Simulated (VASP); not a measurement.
# Cr: single point with LDA

The system is Cr.

```
CELL_PARAMETERS angstrom
0.00000 1.69872 1.69872
1.69872 0.00000 1.69872
1.69872 1.69872 0.00000
ATOMIC_POSITIONS crystal
Cr 0.00000 0.00000 0.00000
```

This cell differs from its parent crystal: volume scaled by 0.88.

```yaml
Program: VASP 6.6.1
Task: single point
Functional: LDA
Potentials_or_basis: VASP PAW LDA potentials, release 64 (Cr_pv)
Cutoff: 500 eV
k_mesh: 25 × 25 × 25
Occupations: fermi-dirac, width 0.1 eV
Spin: no spin polarisation
Dipole_correction: no
Further_INCAR_settings: ALGO = Normal; EDIFF = 1e-06; NBANDS = 12
```

```yaml
Pressure: 45.7 GPa
Band_gap_on_the_k_mesh: zero (band 6 reaches 16.24 eV, above the bottom of band 7 at 12.41 eV)
```

Levels at points of the mesh, in eV from the Fermi level:
| k point | band 2 | band 3 | band 4 | band 5 | band 6 | band 7 | band 8 | band 9 | band 10 | band 11 |
| --- | --- | --- | --- | --- | --- | --- | --- | --- | --- | --- |
| (0.00, 0.00, 0.00) | -41.58 | -41.58 | -7.98 | -0.62 | -0.62 | -0.62 | 1.65 | 1.65 | 6.03 | 21.02 |

It took 40 s on 1 thread of Intel(R) Xeon(R) Platinum 8259CL CPU @ 2.50GHz (Skylake/Cascade Lake) (shared host), peak memory 0.15 GiB.

Caveat: the run has no spin polarisation. Spin polarisation is off, so any magnetic state and its effect on volume and gap are missing.
